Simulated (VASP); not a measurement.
# HfZr4C3 (P-43m) in VASP: relaxation of cell and atoms with PBE

Aim: the relaxation of cell and atoms of HfZr4C3 with PBE.

All numbers are computed with VASP 6.6.1; they aren't measurements. Logs are shortened: lines on timing, memory, paths and dates and some standing lists are left out, and cuts for length are marked.

## Step 1: The cell of the first run

Symmetry: P-43m, No. 215, cubic system. Conventional cell: a = 5.080 Å, b = 5.080 Å, c = 5.080 Å, α = 90.00°, β = 90.00°, γ = 90.00°. Within 2.8 Å of Zr (site symmetry 3m) lie 1 Hf at 2.15 Å and 3 C at 2.18 Å. Hf (site symmetry -43m) has 4 Zr at 2.15 Å and 6 C at 2.54 Å within 2.8 Å. C (site symmetry -42m) has 4 Zr at 2.18 Å and 2 Hf at 2.54 Å within 2.9 Å.

The cell was generated, and may not be a known phase.

## Step 2: Relaxation of cell and atoms, PBE

File INCAR:

```
PREC     = Accurate       # precision mode
ENCUT    = 600            # plane-wave cutoff, eV
EDIFF    = 1E-7           # SCF threshold, eV
ISMEAR   = 0              # smearing method
SIGMA    = 0.2            # smearing width, eV
LREAL    = F              # projectors in reciprocal space
LASPH    = T              # aspherical terms in the spheres
NELM     = 120            # most SCF steps
ALGO     = Normal         # electronic algorithm
ISIF     = 3              # what is computed and relaxed
LWAVE    = F              # write WAVECAR
LCHARG   = F              # write CHGCAR
GGA      = PE             # functional
IBRION   = 2              # ionic algorithm
NSW      = 36             # ionic steps
EDIFFG   = -0.08          # ionic threshold
GGA_COMPAT= F            
NELMIN   = 4
```

File KPOINTS:

```
Automatic mesh
0
Gamma
  3 3 3
```

File POSCAR:

```
HfZr4C3
1.0
    5.0795172600      0.0000000000      0.0000000000
    0.0000000000      5.0795172600      0.0000000000
    0.0000000000      0.0000000000      5.0795172600
Zr Hf C
4 1 3
Direct
    0.2554000000      0.2554000000      0.2554000000
    0.2554000000      0.7446000000      0.7446000000
    0.7446000000      0.7446000000      0.2554000000
    0.7446000000      0.2554000000      0.7446000000
    0.5000000000      0.5000000000      0.5000000000
    0.0000000000      0.5000000000      0.5000000000
    0.5000000000      0.0000000000      0.5000000000
    0.5000000000      0.5000000000      0.0000000000
```

Potentials or basis: VASP PAW PBE potentials, release 64 (Zr_sv, Hf_pv, C).

Run with:

```console
cat potpaw_PBE.64/Zr_sv/POTCAR potpaw_PBE.64/Hf_pv/POTCAR potpaw_PBE.64/C/POTCAR > POTCAR
mpirun -np 1 vasp_std > vasp.out
```

OUTCAR:

```text
PREC = Accurate
   ENCUT = 600
   EDIFF = 1E-7
   ISMEAR = 0
   LREAL = F
   LASPH = T
   NELM = 120
   ISIF = 3
   GGA = PE
   IBRION = 2
   NSW = 36
   EDIFFG = -0.08
   NELMIN = 4

 ion  position               nearest neighbor table
   1  0.255  0.255  0.255-   5 2.15   6 2.18   7 2.18   8 2.18   3 3.51   4 3.51   2 3.51   2 3.59
                             4 3.59   2 3.59   3 3.59   3 3.59   4 3.59   2 3.67   4 3.67   3 3.67
   2  0.255  0.745  0.745-   5 2.15   6 2.18   7 2.18   8 2.18   3 3.51   4 3.51   1 3.51   3 3.59
                             1 3.59   4 3.59   1 3.59   3 3.59   4 3.59   3 3.67   1 3.67   4 3.67
   3  0.745  0.745  0.255-   5 2.15   6 2.18   7 2.18   8 2.18   2 3.51   4 3.51   1 3.51   4 3.59
                             1 3.59   2 3.59   1 3.59   2 3.59   4 3.59   1 3.67   2 3.67   4 3.67
   4  0.745  0.255  0.745-   5 2.15   6 2.18   7 2.18   8 2.18   2 3.51   3 3.51   1 3.51   3 3.59
                             1 3.59   2 3.59   1 3.59   2 3.59   3 3.59   3 3.67   2 3.67   1 3.67
   5  0.500  0.500  0.500-   1 2.15   2 2.15   3 2.15   4 2.15   6 2.54   7 2.54   8 2.54   8 2.54
                             7 2.54   6 2.54
   6  0.000  0.500  0.500-   1 2.18   2 2.18   3 2.18   4 2.18   5 2.54   5 2.54
   7  0.500  0.000  0.500-   1 2.18   2 2.18   3 2.18   4 2.18   5 2.54   5 2.54
   8  0.500  0.500  0.000-   1 2.18   2 2.18   3 2.18   4 2.18   5 2.54   5 2.54

  LATTYP: Found a simple cubic cell.
 ALAT       =     5.0795172600

  Lattice vectors:

 A1 = (   5.0795172600,   0.0000000000,   0.0000000000)
 A2 = (   0.0000000000,   5.0795172600,   0.0000000000)
 A3 = (   0.0000000000,   0.0000000000,   5.0795172600)

Analysis of symmetry for initial positions (statically):
=====================================================================
 Subroutine PRICEL returns:
 Original cell was already a primitive cell.

 Routine SETGRP: Setting up the symmetry group for a
 simple cubic supercell.

 Subroutine GETGRP returns: Found 24 space group operations
 (whereof 24 operations were pure point group operations)
 out of a pool of 48 trial point group operations.

The static configuration has the point symmetry T_d .

Analysis of symmetry for dynamics (positions and initial velocities):
=====================================================================
 Subroutine PRICEL returns:
 Original cell was already a primitive cell.

 Routine SETGRP: Setting up the symmetry group for a
 simple cubic supercell.

 Subroutine GETGRP returns: Found 24 space group operations
 (whereof 24 operations were pure point group operations)
 out of a pool of 48 trial point group operations.

The dynamic configuration has the point symmetry T_d .

 Subroutine INISYM returns: Found 24 space group operations
 (whereof 24 operations are pure point group operations),
 and found     1 'primitive' translations

----------------------------------------------------------------------------------------

                                     Primitive cell

  volume of cell :     131.0591

  direct lattice vectors                    reciprocal lattice vectors
     5.079517260  0.000000000  0.000000000     0.196869102  0.000000000  0.000000000
     0.000000000  5.079517260  0.000000000     0.000000000  0.196869102  0.000000000
     0.000000000  0.000000000  5.079517260     0.000000000  0.000000000  0.196869102

  length of vectors
     5.079517260  5.079517260  5.079517260     0.196869102  0.196869102  0.196869102

  position of ions in fractional coordinates (direct lattice)
     0.255400000  0.255400000  0.255400000
     0.255400000  0.744600000  0.744600000
     0.744600000  0.744600000  0.255400000
     0.744600000  0.255400000  0.744600000
     0.500000000  0.500000000  0.500000000
     0.000000000  0.500000000  0.500000000
     0.500000000  0.000000000  0.500000000
     0.500000000  0.500000000  0.000000000

  ion indices of the primitive-cell ions
   primitive index   ion index
                 1           1
                 2           2
                 3           3
                 4           4
                 5           5
                 6           6
                 7           7
                 8           8

----------------------------------------------------------------------------------------

 KPOINTS: Automatic mesh

Automatic generation of k-mesh.
 Grid dimensions read from file:
 generate k-points for:    3    3    3

 Generating k-lattice:

  Cartesian coordinates                     Fractional coordinates (reciprocal lattice)
     0.065623034  0.000000000  0.000000000     0.333333333  0.000000000  0.000000000
     0.000000000  0.065623034  0.000000000     0.000000000  0.333333333  0.000000000
     0.000000000  0.000000000  0.065623034     0.000000000  0.000000000  0.333333333

  Length of vectors
     0.065623034  0.065623034  0.065623034

  Shift w.r.t. Gamma in fractional coordinates (k-lattice)
     0.000000000  0.000000000  0.000000000

 Subroutine IBZKPT returns following result:
 ===========================================

 Found      4 irreducible k-points:

 Following reciprocal coordinates:
            Coordinates               Weight
  0.000000  0.000000  0.000000      1.000000
  0.333333  0.000000  0.000000      6.000000
  0.333333  0.333333  0.000000     12.000000
  0.333333  0.333333  0.333333      8.000000
   k-points           NKPTS =      4   k-points in BZ     NKDIM =      4   number of bands    NBANDS=     42
   number of dos      NEDOS =    301   number of ions     NIONS =      8
   total plane-waves  NPLWV =  74088
   dimension x,y,z NGX =    42 NGY =   42 NGZ =   42
   dimension x,y,z NGXF=    84 NGYF=   84 NGZF=   84
   ions per type =               4   1   3
   NGX,Y,Z   is equivalent  to a cutoff of  13.75, 13.75, 13.75 a.u.
   NGXF,Y,Z  is equivalent  to a cutoff of  27.49, 27.49, 27.49 a.u.
 SYSTEM =  unknown system
   PREC   = accura    normal or accurate (medium, high low for compatibility)
   ISTART =      0    job   : 0-new  1-cont  2-samecut
   ICHARG =      2    charge: 1-file 2-atom 10-const
   ISPIN  =      1    spin polarized calculation?
   LNONCOLLINEAR =      F non collinear calculations
   LSORBIT =      F    spin-orbit coupling
   LASPH  =      T    aspherical Exc in radial PAW
   ENCUT  =  600.0 eV  44.10 Ry    6.64 a.u.  10.15 10.15 10.15*2*pi/ulx,y,z
   NELM   =    120;   NELMIN=  4; NELMDL= -5     # of ELM steps
   EDIFF  = 0.1E-06   stopping-criterion for ELM
   LREAL  =      F    real-space projection
   EDIFFG = -.8E-01   stopping-criterion for IOM
   NSW    =     36    number of steps for IOM
   IBRION =      2    ionic relax: 0-MD 1-quasi-New 2-CG
   NFREE  =      1    steps in history (QN), initial steepest desc. (CG)
   ISIF   =      3    stress and relaxation
   ISYM   =      2    0-nonsym 1-usesym 2-fastsym
   POTIM  = 0.5000    time-step for ionic-motion
   TEBEG  =    0.0;   TEEND  =   0.0 temperature during run
   PSTRESS=    0.0 pullay stress
   NELECT =      70.0000    total number of electrons
   NUPDOWN=      -1.0000    fix difference up-down
   EMIN   =  10.00;   EMAX   =-10.00  energy-range for DOS
   EFERMI =   0.00;   METHOD = LEGACY
   ISMEAR =     0;   SIGMA  =   0.20  broadening in eV -4-tet -1-fermi 0-gaus
   EFERMI_NEDOS =   21; number of points for ismear=-14 and -15
   IALGO  =     38    algorithm
   IMIX   =      4    mixing-type and parameters
     AMIX     =   0.40;   BMIX     =  1.00
     AMIX_MAG =   1.60;   BMIX_MAG =  1.00
  volume/ion in A,a.u.               =      16.38       110.55
  Fermi-wavevector in a.u.,A,eV,Ry     =   1.328266  2.510059 24.004632  1.764291
  Thomas-Fermi vector in A             =   2.457516
   LORBIT       =      0    0 simple, 1 ext, 2 COOP (PROOUT), +10 PAW based schemes
   GGA     = PE    functional components
   LHFCALC =     F    Hartree Fock is set to
   AEXX    =    0.0000 exact exchange contribution
   IVDW    =     0    specifies the selected vdW correction
   LEPSILON=     F    determine dielectric tensor
   LRPA    =     F    only Hartree local field effects (RPA)
 conjugate gradient relaxation of ions
 non-spin polarized calculation
 Gauss-broadening in eV      SIGMA  =   0.20
  energy-cutoff  :      600.00
  volume of cell :      131.06
 maximum number of plane-waves:      4390
 NGX is ok and might be reduce to    42

--------------------------------------- Ionic step        1  -------------------------------------------

 number of electron      70.0000002 magnetization

 Free energy of the ion-electron system (eV)
  ---------------------------------------------------
  ext. energy  EPLUGINS =         0.00000000
  ---------------------------------------------------
  free energy    TOTEN  =       -57.87502753 eV

  energy without entropy =      -57.73458655  energy(sigma->0) =      -57.80480704

------------------------ aborting loop because EDIFF is reached ----------------------------------------

  FORCE on cell =-STRESS in cart. coord.  units (eV):
  Direction    XX          YY          ZZ          XY          YZ          ZX
  --------------------------------------------------------------------------------------
  -------------------------------------------------------------------------------------
  Total       30.9306451     30.9306451     30.9306451      0.0000000      0.0000000      0.0000000
  in kB      378.1222544    378.1222544    378.1222544      0.0000000      0.0000000      0.0000000
  external PRESSURE =     378.1222544 kB  Pullay stress =       0.0000000 kB
[... 29 lines left out ...]
--------------------------------------- Ionic step        2  -------------------------------------------

 number of electron      70.0000002 magnetization

 E-fermi :   3.6252     XC(G=0):  -9.1786

 val. band max:        3.5669159608   @ k =   0.3333   0.0000   0.0000
 cond. band min:       3.6435386187   @ k =   0.3333   0.3333   0.3333
 fundamental gap:      0.0766226579
 Fermi energy:         3.6251874486

 k-point     1 :       0.0000    0.0000    0.0000
  band No.  band energies     occupation
      1     -46.0635      2.00000
      2     -46.0451      2.00000
      3     -46.0451      2.00000
      4     -46.0451      2.00000
      5     -28.2575      2.00000
      6     -28.2575      2.00000
[... 246 lines left out ...]
  FREE ENERGIE OF THE ION-ELECTRON SYSTEM (eV)
  ---------------------------------------------------
  free  energy   TOTEN  =       -65.2328839061 eV

  energy  without entropy=      -64.9918320099  energy(sigma->0) =      -65.11235796

[... ionic steps 4 to 7 ...]

--------------------------------------- Ionic step        8  -------------------------------------------

 number of electron      70.0000004 magnetization

------------------------ aborting loop because EDIFF is reached ----------------------------------------
[... 79 lines left out ...]
--------------------------------------- Ionic step       10  -------------------------------------------

 number of electron      70.0000003 magnetization

 Free energy of the ion-electron system (eV)
  ---------------------------------------------------
  ext. energy  EPLUGINS =         0.00000000
  ---------------------------------------------------
  free energy    TOTEN  =       -68.09148309 eV

  energy without entropy =      -67.89315270  energy(sigma->0) =      -67.99231789

 E-fermi :   7.9572     XC(G=0): -11.3766

 val. band max:        7.8689713574   @ k =   0.0000   0.0000   0.0000
 cond. band min:       7.9750887588   @ k =   0.0000   0.0000   0.0000
 fundamental gap:      0.1061174014
 Fermi energy:         7.9572417742

 k-point     1 :       0.0000    0.0000    0.0000
  band No.  band energies     occupation
      1     -40.3965      2.00000
      2     -40.2333      2.00000
      3     -40.2333      2.00000
      4     -40.2333      2.00000
      5     -23.1703      2.00000
      6     -23.1703      2.00000
[... 204 lines left out ...]
  FREE ENERGIE OF THE ION-ELECTRON SYSTEM (eV)
  ---------------------------------------------------
  free  energy   TOTEN  =       -68.0914830891 eV

  energy  without entropy=      -67.8931526962  energy(sigma->0) =      -67.99231789

 reached required accuracy - stopping structural energy minimisation
```

Run time: 4.1 min. Hardware: 1 thread of Intel Xeon 8481C, shared host; peak memory 0.29 GiB.

Results:

* Free energy: -68.0915 eV
* Relaxed volume: 16.43 Å³/atom
* Relaxed cell: a = 5.085 Å, b = 5.085 Å, c = 5.085 Å, α = 90.00°, β = 90.00°, γ = 90.00°
* Space group after relaxing (to 0.1 Å): P-43m (No. 215)
* Energy gained by relaxing: 1277.1 meV/atom
* Ionic steps: 10
* Pressure after relaxing: -0.2 GPa
* Largest force after relaxing: 0.052 eV/Å
* Band gap on the k mesh: zero (bands 35 and 36 overlap by 0.13 eV)

Forces in eV/Å, atoms in the order of the input:
```
Zr  -0.030 -0.030 -0.030
Zr  -0.030  0.030  0.030
Zr   0.030  0.030 -0.030
Zr   0.030 -0.030  0.030
Hf   0.000  0.000  0.000
C    0.000  0.000  0.000
C    0.000  0.000  0.000
C    0.000  0.000  0.000
```

The path:
```csv
step,energy change (eV),largest force (eV/Å),pressure (GPa),volume (Å³)
1,0.0000,9.6405,37.81,131.06
2,-0.3069,1.5177,-24.01,218.92
3,-7.3579,1.9649,-12.50,166.72
4,-7.4375,2.5162,-10.14,163.15
5,-7.4406,2.7625,-9.06,161.66
6,-9.5569,1.4201,-6.76,145.44
7,-10.1912,0.4992,-1.94,132.58
8,-10.1941,0.3026,-2.44,133.62
9,-10.1882,0.4791,2.59,129.13
10,-10.2165,0.0520,-0.16,131.47
```

Final structure:
```xyz
8
Lattice="5.0848 0.0000 0.0000 0.0000 5.0848 0.0000 0.0000 0.0000 5.0848" Properties=species:S:1:pos:R:3 pbc="T T T"
Zr    1.0281    1.0281    1.0281
Zr    1.0281    4.0567    4.0567
Zr    4.0567    4.0567    1.0281
Zr    4.0567    1.0281    4.0567
Hf    2.5424    2.5424    2.5424
C     0.0000    2.5424    2.5424
C     2.5424    0.0000    2.5424
C     2.5424    2.5424    0.0000
```

Caveat: the k points lie up to 0.41 Å⁻¹ apart in the final cell; spin-orbit coupling is left out, which moves the levels of the heavy elements; the relaxation stopped at a loose force limit of 0.08 eV/Å, so its end isn't a converged minimum.

The gap in the log of VASP goes by the Fermi energy; the results here count the filled bands.